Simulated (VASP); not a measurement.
Here is a VASP 6.6.1 calculation.

Contents of INCAR:

```
SYSTEM = Sn
PREC     = Accurate       ! precision mode
ENCUT    = 500            ! plane-wave cutoff, eV
EDIFF    = 1E-6           ! SCF threshold, eV
ISMEAR   = 0              ! smearing method
SIGMA    = 0.2            ! smearing width, eV
LREAL    = .False.        ! projectors in reciprocal space
LASPH    = .True.         ! aspherical terms in the spheres
NELM     = 120            ! most SCF steps
ALGO     = Normal         ! electronic algorithm
ISIF     = 2              ! what is computed and relaxed
LWAVE    = .False.        ! write WAVECAR
LCHARG   = .False.        ! write CHGCAR
NBANDS   = 21             ! bands
GGA_COMPAT= .False.
```

The input KPOINTS:

```
regular mesh
0
Gamma
  9 9 9
  0 0 0
```

Contents of POSCAR:

```
Sn
1.0
    0.0000000000      3.2333430000      3.2333430000
    3.2333430000      0.0000000000      3.2333430000
    3.2333430000      3.2333430000      0.0000000000
Sn
2
Direct
    0.0000000000      0.0000000000      0.0000000000
    0.2500000000      0.2500000000      0.2500000000
```

Potentials or basis: VASP PAW LDA potentials, release 64 (Sn_d).

Command:

```sh
$ cat potpaw_LDA.64/Sn_d/POTCAR > POTCAR
$ mpirun -np 1 vasp_std > vasp.out
```

Q: Estimate the band gap on the k mesh.

A: Zero (bands 14 and 15 overlap by 0.15 eV).

Q: Estimate the pressure.

A: 0.2 GPa.

Caveat: spin-orbit coupling is left out, which moves the levels of the heavy elements.

Time and hardware: the LDA single point behind this (2 atoms in its input) took 28 s (wall time) on one MPI rank of Intel Xeon 8481C. The host was shared with other jobs.
